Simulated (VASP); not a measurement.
# Pt (P6_3/mmc) in VASP: a series of runs

Pt is run at these levels: LDA; tasks: single point, relaxation of cell and atoms.

All numbers are computed with VASP 6.6.1; they aren't measurements. Logs are shortened: lines on timing, memory, paths and dates and some standing lists are left out, and cuts for length are marked.

## Step 1: The cell of the first run

It takes space group P6_3/mmc (No. 194, hexagonal). The conventional cell has a = 2.761 Å, b = 2.761 Å, c = 4.792 Å, α = 90.00°, β = 90.00°, γ = 120.00°. Within 3.6 Å of Pt (site symmetry -6m2) lie 12 Pt at 2.76 to 2.88 Å.

This isn't the form of Pt at room conditions, which is fcc.

## Step 2: Single point, LDA

The input, INCAR:

```
  PREC = Accurate
  ENCUT = 500
  EDIFF = 1E-6
  ISMEAR = 0
  SIGMA = 0.1
  LREAL = False
  LASPH = True
  NELM = 120
  ALGO = Normal
  ISIF = 2
  LWAVE = False
  LCHARG = False
  GGA = CA
  NBANDS = 17
  GGA_COMPAT = False
```

The input, KPOINTS:

```
Automatic mesh
0
Gamma
  6 6 4
```

The input, POSCAR:

```
Pt
1.0
    2.7606656158      0.0000000000      0.0000000000
   -1.3803328079      2.3908065546      0.0000000000
    0.0000000000      0.0000000000      4.7921340000
Pt
2
Direct
    0.6666666700      0.3333333300      0.7500000000
    0.3333333300      0.6666666700      0.2500000000
```

Potentials or basis: VASP PAW LDA potentials, release 64 (Pt).

The run is started by

```
cat potpaw_LDA.64/Pt/POTCAR > POTCAR
mpirun -np 1 vasp_std > vasp.out
```

OUTCAR:

```text
PREC = Accurate
   ENCUT = 500
   EDIFF = 1E-6
   ISMEAR = 0
   LREAL = False
   LASPH = True
   NELM = 120
   ISIF = 2
   GGA = CA

 ion  position               nearest neighbor table
   1  0.667  0.333  0.750-   2 2.88   2 2.88   2 2.88   2 2.88   2 2.88   2 2.88
   2  0.333  0.667  0.250-   1 2.88   1 2.88   1 2.88   1 2.88   1 2.88   1 2.88

  LATTYP: Found a hexagonal cell.
 ALAT       =     2.7606656158
 C/A-ratio  =     1.7358618054

  Lattice vectors:

 A1 = (   2.7606656158,   0.0000000000,   0.0000000000)
 A2 = (  -1.3803328079,   2.3908065546,   0.0000000000)
 A3 = (   0.0000000000,   0.0000000000,   4.7921340000)

Analysis of symmetry for initial positions (statically):
=====================================================================
 Subroutine PRICEL returns:
 Original cell was already a primitive cell.

 Routine SETGRP: Setting up the symmetry group for a
 hexagonal supercell.

 Subroutine GETGRP returns: Found 24 space group operations
 (whereof 12 operations were pure point group operations)
 out of a pool of 24 trial point group operations.

The static configuration has the point symmetry D_3d.
 The point group associated with its full space group is D_6h.

Analysis of symmetry for dynamics (positions and initial velocities):
=====================================================================
 Subroutine PRICEL returns:
 Original cell was already a primitive cell.

 Routine SETGRP: Setting up the symmetry group for a
 hexagonal supercell.

 Subroutine GETGRP returns: Found 24 space group operations
 (whereof 12 operations were pure point group operations)
 out of a pool of 24 trial point group operations.

The dynamic configuration has the point symmetry D_3d.
 The point group associated with its full space group is D_6h.

 Subroutine INISYM returns: Found 24 space group operations
 (whereof 12 operations are pure point group operations),
 and found     1 'primitive' translations

----------------------------------------------------------------------------------------

                                     Primitive cell

  volume of cell :      31.6291

  direct lattice vectors                    reciprocal lattice vectors
     2.760665616  0.000000000  0.000000000     0.362231483  0.209134444  0.000000000
[... 76 lines left out ...]
   ISPIN  =      1    spin polarized calculation?
   LNONCOLLINEAR =      F non collinear calculations
   LSORBIT =      F    spin-orbit coupling
   LASPH  =      T    aspherical Exc in radial PAW
   ENCUT  =  500.0 eV  36.75 Ry    6.06 a.u.   5.03  5.03  8.74*2*pi/ulx,y,z
   NELM   =    120;   NELMIN=  2; NELMDL= -5     # of ELM steps
   EDIFF  = 0.1E-05   stopping-criterion for ELM
   LREAL  =      F    real-space projection
   EDIFFG = 0.1E-04   stopping-criterion for IOM
   NSW    =      0    number of steps for IOM
   IBRION =     -1    ionic relax: 0-MD 1-quasi-New 2-CG
   NFREE  =      0    steps in history (QN), initial steepest desc. (CG)
   ISIF   =      2    stress and relaxation
   ISYM   =      2    0-nonsym 1-usesym 2-fastsym
   POTIM  = 0.5000    time-step for ionic-motion
   TEBEG  =    0.0;   TEEND  =   0.0 temperature during run
   PSTRESS=    0.0 pullay stress
   NELECT =      20.0000    total number of electrons
   NUPDOWN=      -1.0000    fix difference up-down
   EMIN   =  10.00;   EMAX   =-10.00  energy-range for DOS
   EFERMI =   0.00;   METHOD = LEGACY
   ISMEAR =     0;   SIGMA  =   0.10  broadening in eV -4-tet -1-fermi 0-gaus
   EFERMI_NEDOS =   21; number of points for ismear=-14 and -15
   IALGO  =     38    algorithm
   IMIX   =      4    mixing-type and parameters
     AMIX     =   0.40;   BMIX     =  1.00
     AMIX_MAG =   1.60;   BMIX_MAG =  1.00
  volume/ion in A,a.u.               =      15.81       106.72
  Fermi-wavevector in a.u.,A,eV,Ry     =   1.405149  2.655347 26.863944  1.974444
  Thomas-Fermi vector in A             =   2.527639
   LORBIT       =      0    0 simple, 1 ext, 2 COOP (PROOUT), +10 PAW based schemes
   GGA     = CA    functional components
   LHFCALC =     F    Hartree Fock is set to
   AEXX    =    0.0000 exact exchange contribution
   IVDW    =     0    specifies the selected vdW correction
   LEPSILON=     F    determine dielectric tensor
   LRPA    =     F    only Hartree local field effects (RPA)
 non-spin polarized calculation
 Gauss-broadening in eV      SIGMA  =   0.10
  energy-cutoff  :      500.00
  volume of cell :       31.63
 maximum number of plane-waves:       825
   NGX = 11   NGY = 11   NGZ = 17

 number of electron      19.9999999 magnetization

 Free energy of the ion-electron system (eV)
  ---------------------------------------------------
  ext. energy  EPLUGINS =         0.00000000
  ---------------------------------------------------
  free energy    TOTEN  =       -14.86959851 eV

  energy without entropy =      -14.84504377  energy(sigma->0) =      -14.85732114

 E-fermi :  10.1627     XC(G=0): -13.4096

 val. band max:       10.1541356958   @ k =   0.1667   0.1667   0.5000
 cond. band min:      10.1949776799   @ k =   0.3333   0.1667   0.5000
 fundamental gap:      0.0408419841
 Fermi energy:        10.1627216850

 k-point     1 :       0.0000    0.0000    0.0000
  band No.  band energies     occupation
      1       0.5103      2.00000
      2       3.1508      2.00000
      3       6.2219      2.00000
      4       6.8094      2.00000
      5       6.8094      2.00000
      6       7.1746      2.00000
[... 397 lines left out ...]
      4       5.7401      2.00000
      5       6.5839      2.00000
      6       6.5839      2.00000
[... 9 lines left out ...]
     16      19.0142      0.00000
     17      27.6525      0.00000

------------------------ aborting loop because EDIFF is reached ----------------------------------------

  FORCE on cell =-STRESS in cart. coord.  units (eV):
  Direction    XX          YY          ZZ          XY          YZ          ZX
  --------------------------------------------------------------------------------------
  -------------------------------------------------------------------------------------
  Total       -2.9970083     -2.9970083     -3.4351230     -0.0000000     -0.0000000      0.0000000
  in kB     -151.8138253   -151.8138253   -174.0065845     -0.0000000     -0.0000000      0.0000000
  external PRESSURE =    -159.2114117 kB  Pullay stress =       0.0000000 kB

 VOLUME and BASIS-vectors are now :
 -----------------------------------------------------------------------------
  energy-cutoff  :      500.00
  volume of cell :       31.63
      direct lattice vectors                 reciprocal lattice vectors
     2.760665616  0.000000000  0.000000000     0.362231483  0.209134444  0.000000000
    -1.380332808  2.390806555  0.000000000     0.000000000  0.418268888  0.000000000
     0.000000000  0.000000000  4.792134000     0.000000000  0.000000000  0.208675300

 POSITION                                       TOTAL-FORCE (eV/Angst)
 -----------------------------------------------------------------------------------
      1.38033      0.79694      3.59410        -0.000000      0.000000      0.000000
     -0.00000      1.59387      1.19803         0.000000     -0.000000      0.000000
 -----------------------------------------------------------------------------------
    total drift:                               -0.000001      0.000001     -0.000000

  FREE ENERGIE OF THE ION-ELECTRON SYSTEM (eV)
  ---------------------------------------------------
  free  energy   TOTEN  =       -14.8695985113 eV

  energy  without entropy=      -14.8450437674  energy(sigma->0) =      -14.85732114
```

stdout:

```text
POSCAR found type information on POSCAR Pt
 POSCAR found :  1 types and       2 ions
 scaLAPACK will be used
 LDA part: xc-table for (Slater(with rela. corr.)+CA(PZ))
 , standard interpolation
 POSCAR, INCAR and KPOINTS ok, starting setup
 FFT: planning ... GRIDC
 FFT: planning ... GRID_SOFT
 FFT: planning ... GRID
 WAVECAR not read
 entering main loop
```

Run time: 8.4 s. Hardware: 1 thread of Intel Xeon 8481C, shared host; peak memory 0.13 GiB.

Results:

* Free energy: -14.8696 eV
* Pressure: -15.9 GPa
* Band gap on the k mesh: zero (bands 10 and 11 overlap by 1.32 eV)

Stress tensor (GPa, compression positive):
```
-15.18   0.00   0.00
  0.00 -15.18   0.00
  0.00   0.00 -17.40
```

Levels at points of the mesh, in eV from the Fermi level:
```
           k point  band 7  band 8  band 9  band 10  band 11  band 12  band 13  band 14
(0.00, 0.00, 0.00)   -2.99   -1.77   -1.77    -0.69    -0.18    -0.18     4.66    15.20
(0.50, 0.00, 0.00)   -2.57    0.04    0.37     0.57     2.31     3.79     7.30     8.82
(0.00, 0.00, 0.50)   -3.35   -3.35   -0.76    -0.76    -0.76    -0.76    11.93    11.93
(0.50, 0.00, 0.50)   -0.84   -0.84    0.48     0.48     1.75     1.75     6.49     6.49
```

Caveat: the k points lie up to 0.44 Å⁻¹ apart, too coarse for converged energies and pressures of a metal; spin-orbit coupling is left out, which moves the levels of the heavy elements.

(Continued in part 2 of 2.)

The gap in the log of VASP goes by the Fermi energy; the results here count the filled bands.